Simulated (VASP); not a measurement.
Be2CdSe, 4 atoms in the cell. The structure is tetragonal, space group P-4m2 (No. 115). The conventional cell has a = 3.453 Å, b = 3.453 Å, c = 6.584 Å, α = 90.00°, β = 90.00°, γ = 90.00°. Within 2.9 Å of Be (site symmetry 2mm) lie 2 Se at 2.16 Å and 2 Cd at 2.64 Å. Cd (site symmetry -4m2) has 4 Be at 2.64 Å and 4 Cd at 3.45 Å within 3.5 Å. Se (site symmetry -4m2) has 4 Be at 2.16 Å within 2.9 Å. The cell was generated, and may not be a known phase.

- Program: VASP 6.6.1
- Task: single point
- Functional: PBE
- Potentials or basis: VASP PAW PBE potentials, release 64 (Be, Cd, Se)
- Cutoff: 600 eV
- k mesh: 5 × 5 × 4
- Occupations: gaussian, width 0.2 eV
- Spin: no spin polarisation
- Dipole correction: no
- Further INCAR settings: ALGO = Normal; EDIFF = 1e-06; NBANDS = 19

Potentials or basis: VASP PAW PBE potentials, release 64 (Be, Cd, Se).

Launch:

```sh
$ cat potpaw_PBE.64/Be/POTCAR potpaw_PBE.64/Cd/POTCAR potpaw_PBE.64/Se/POTCAR > POTCAR
$ mpirun -np 1 vasp_std > vasp.out
```

Hardware: 1 thread of Intel Xeon 8481C (shared host).

Q: How long does it take, and how much memory?

A: It took 29 s on 1 thread of Intel Xeon 8481C, on a shared host, peak memory 0.21 GiB. Counts: scf iterations 12, k points 18.
